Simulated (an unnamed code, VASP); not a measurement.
One calculation of MoS, two programs

```
CELL_PARAMETERS angstrom
0.00000 2.97559 2.97559
2.97559 0.00000 2.97559
2.97559 2.97559 0.00000
ATOMIC_POSITIONS crystal
Mo 0.00000 0.00000 0.00000
S 0.25000 0.25000 0.25000
```

Alike in both runs: task relaxation of cell and atoms; functional PBE; k mesh 12 × 12 × 12; occupations gaussian, width 0.1 eV; no spin polarisation; Hubbard terms Mo d U = 4.38 eV.

|  | VASP | unnamed code |
| --- | --- | --- |
| version | VASP 6.6.1 | unnamed code |
| potentials or method | VASP PAW PBE potentials, release 64 (Mo_sv, S), cutoff 600 eV | scalar-relativistic, plane waves, PAW |
| valence electrons in the cell | 20 | 20 |

|  | VASP | unnamed code | unnamed code less VASP |
| --- | --- | --- | --- |
| relaxed volume (Å³/atom) | 19.98 | 22.58 | +2.593 |
| relaxed cell length with the largest relative difference (Å) | 3.838 | 3.997 | +0.1593 |

The programs project onto different local orbitals, so the same U acts differently, and such runs can settle in different states.

Noted on VASP's run: the volume moved by over 15 %.

Run times:

- unnamed code: 9.6 s of wall time on 1 thread of an AMD EPYC 9R45 (Zen 5), started by `dft run input.yaml --threads 1 --pin off --max-ram 2560MiB --backend cpu --events-out ev --progress --plain --runs-dir out`.

Each time is that of a single run on a shared host, so it is rough. The unnamed code's time covers its whole relaxation, of 5 steps. The unnamed code was a development build. These times show the scale of the cost.
